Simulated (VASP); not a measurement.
Runs of VASP 6.6.1 on HfC. The structure is orthorhombic, space group Pmm2 (No. 25). Conventional cell: a = 2.439 Å, b = 4.695 Å, c = 2.562 Å, α = 90.00°, β = 90.00°, γ = 90.00°. Hf (site symmetry mm2) has 4 C at 2.43 to 3.03 Å and 4 Hf at 2.44 to 2.56 Å within 3.2 Å. C (site symmetry mm2) has 4 Hf at 2.43 to 3.03 Å and 4 C at 2.44 to 2.56 Å within 3.2 Å. 

```csv
level,k mesh,cutoff (eV),smearing,grid for exact exchange (PRECFOCK),share of exact exchange,gap on the mesh (eV),pressure (GPa),largest force (eV/Å)
PBE,11 × 6 × 10,600,gaussian 0.021 eV,-,-,none,10.6,0.13
PBE,11 × 6 × 10,600,gaussian 0.018 eV,-,-,none,10.6,0.13
HF,6 × 3 × 5,520,fermi-dirac 0.05 eV,Normal,1,none,(a),0.23
r2SCAN50,6 × 3 × 5,580,fermi-dirac 0.05 eV,Normal,0.5,none,2.5,0.07
PBE,7 × 4 × 6,600,fermi-dirac 0.03 eV,-,-,none,11.8,0.13
PBE,11 × 6 × 10,600,gaussian 0.016 eV,-,-,none,(b),0.13
r2SCANh,6 × 3 × 5,580,fermi-dirac 0.05 eV,Normal,0.1,none,7.7,-
```

Alike in all rows: task single point; potentials or basis VASP PAW PBE potentials, release 64 (Hf_pv, C); no spin polarisation; cell as given.

Task: Estimate the missing entries.

Result: (a) 13.4; (b) 10.5.

Caveats: some runs use coarse meshes; spin-orbit coupling is left out, which moves the levels of the heavy elements; the PAW data sets were made with another functional, which shifts forces and pressure a little (at least some runs); the stress differs along the axes, from -50 to 55 GPa (at least some runs); the stress differs along the axes, from -51 to 55 GPa (at least some runs).

A k mesh can miss the band edges, and the runs leave out spin-orbit coupling on Hf.

A gap of «none» marks levels without a gap at the run's occupations.

Wall times with 2 atoms in the input: PBE single point (4 runs), 32 s to 2.2 min each; r2SCAN50 single point, 9.4 min; r2SCANh single point, 11 min; HF single point, 14 min. They ran on one MPI rank of various AMD EPYC and Intel Xeon processors. Launch command: `mpirun -np 1 vasp_std > vasp.out`. Each time covers all that its run computed. The hosts were shared, so the times are rough.
